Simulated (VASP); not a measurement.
A run of VASP 6.6.1 is set up as follows.

File INCAR:

```
ALGO     = Normal         # electronic algorithm
EDIFF    = 1E-6           # SCF threshold, eV
ENCUT    = 600            # plane-wave cutoff, eV
GGA      = PE             # functional
GGA_COMPAT= F            
ISIF     = 2              # what is computed and relaxed
ISMEAR   = 0              # smearing method
LASPH    = T              # aspherical terms in the spheres
LCHARG   = T              # write CHGCAR
LELF     = T              # ELF
LREAL    = F              # projectors in reciprocal space
LVHAR    = T            
LWAVE    = F              # write WAVECAR
NBANDS   = 32             # bands
NELM     = 120            # most SCF steps
PREC     = Accurate       # precision mode
SIGMA    = 0.1            # smearing width, eV
```

Contents of KPOINTS:

```
k-points
0
Gamma
  6 6 4
```

POSCAR

```
Zn2GeN2
1.0
    3.3487203300      0.0000000000      0.0000000000
   -1.6743601600      2.9000768700      0.0000000000
    0.0000000000      0.0000000000      5.7657800300
Zn Ge N
2 1 2
Direct
    0.6666666700      0.3333333300      0.3721472000
    0.3333333300      0.6666666700      0.6278528000
    0.0000000000      0.0000000000      0.0000000000
    0.6666666700      0.3333333300      0.7229551100
    0.3333333300      0.6666666700      0.2770448900
```

Potentials or basis: VASP PAW PBE potentials, release 64 (Zn, Ge_d, N).

Launch:

```sh
$ cat potpaw_PBE.64/Zn/POTCAR potpaw_PBE.64/Ge_d/POTCAR potpaw_PBE.64/N/POTCAR > POTCAR
$ mpirun -np 1 vasp_std > vasp.out
```

Task: Estimate the pressure.

Result: 22.8 GPa.

Task: Estimate the band gap on the k mesh.

Result: 0.58 eV (least direct gap 0.67 eV).

Task: Estimate the largest force.

Result: 1.905 eV/Å.

Stress tensor (GPa, compression positive):
```
21.73  0.00  0.00
 0.00 21.73  0.00
 0.00  0.00 24.99
```

Caveat: the cell stands under pressure; forces of over 1 eV/Å act on the atoms, so gaps and moduli don't describe the material at rest. A k mesh can miss the band edges.

Timing: the PBE single point behind this (5 atoms in its input) took 94 s of wall time on one MPI rank of Intel Xeon 8259CL. The host was shared with other jobs.
